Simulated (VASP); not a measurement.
Write the native input for VASP 6.6.1 that does the following.

| Item | Value |
| --- | --- |
| Task | single point |
| Functional | HSE06 |
| Potentials or basis | VASP PAW PBE potentials, release 64 (C) |
| Cutoff | 520 eV |
| k mesh | 8 × 8 × 2 |
| Occupations | fermi-dirac, width 0.05 eV |
| Spin | no spin polarisation |
| Dipole correction | no |
| Grid for exact exchange (PRECFOCK) | Fast |
| Further INCAR settings | ALGO = Normal; EDIFF = 1e-06; NBANDS = 26 |
| Share of exact exchange | 0.25 |
| Screening parameter | 0.2079 1/Å |

The system is C.

```
C
1.0
     2.52210    0.00000    0.00000
    -1.26105    2.18420    0.00000
     0.00000    0.00000    8.23710
C
8
Cartesian
  1.2611 0.7281 6.9501
  0.0000 1.4561 2.8315
  1.2611 0.7281 5.4056
  0.0000 1.4561 1.2870
  0.0000 0.0000 7.4649
  0.0000 0.0000 3.3463
  0.0000 0.0000 4.8908
  0.0000 0.0000 0.7722
```

The input as run:

POSCAR

```
C
1.0
    2.5221000000      0.0000000000      0.0000000000
   -1.2610500000      2.1842026709      0.0000000000
    0.0000000000      0.0000000000      8.2371000000
C
8
Direct
    0.6666666667      0.3333333333      0.8437500000
    0.3333333333      0.6666666667      0.3437500000
    0.6666666667      0.3333333333      0.6562500000
    0.3333333333      0.6666666667      0.1562500000
    0.0000000000      0.0000000000      0.9062500000
    0.0000000000      0.0000000000      0.4062500000
    0.0000000000      0.0000000000      0.5937500000
    0.0000000000      0.0000000000      0.0937500000
```

INCAR.step1

```
PREC = Accurate
ENCUT = 520
EDIFF = 1E-5
ISMEAR = -1
SIGMA = 0.05
LREAL = F
LASPH = T
NELM = 60
ALGO = Normal
ISIF = 2
LWAVE = T
LCHARG = F
GGA = PE
NBANDS = 26
KPAR = 2
```

INCAR.step2

```
PREC = Accurate
ENCUT = 520
EDIFF = 1E-6
ISMEAR = -1
SIGMA = 0.05
LREAL = F
LASPH = T
NELM = 60
ALGO = Normal
ISIF = 2
LWAVE = F
LCHARG = F
GGA = PE
LHFCALC = T
HFSCREEN = 0.2079
PRECFOCK = Fast
ISTART = 1
NBANDS = 26
KPAR = 2
```

KPOINTS

```
regular mesh
0
Gamma
  8 8 2
```

Potentials or basis: VASP PAW PBE potentials, release 64 (C).

Run with:

```bash
$ cat potpaw_PBE.64/C/POTCAR > POTCAR
$ cp INCAR.step1 INCAR
$ mpirun -np 2 vasp_std > vasp.out
$ cp INCAR.step2 INCAR
$ mpirun -np 2 vasp_std > vasp.out
```

Results of the run:

```
Pressure               : -6.8 GPa
Largest force          : 0.335 eV/Å
Band gap on the k mesh : 5.59 eV (least direct gap 6.53 eV)
```

Caveat: the stress differs along the axes, from -11 to 2 GPa; the PAW data sets were made with another functional, which shifts forces and pressure a little.

It took 9.2 min on 2 MPI ranks on Intel(R) Xeon(R) 6975P-C (Granite Rapids) (shared host), peak memory 0.26 GiB a rank.
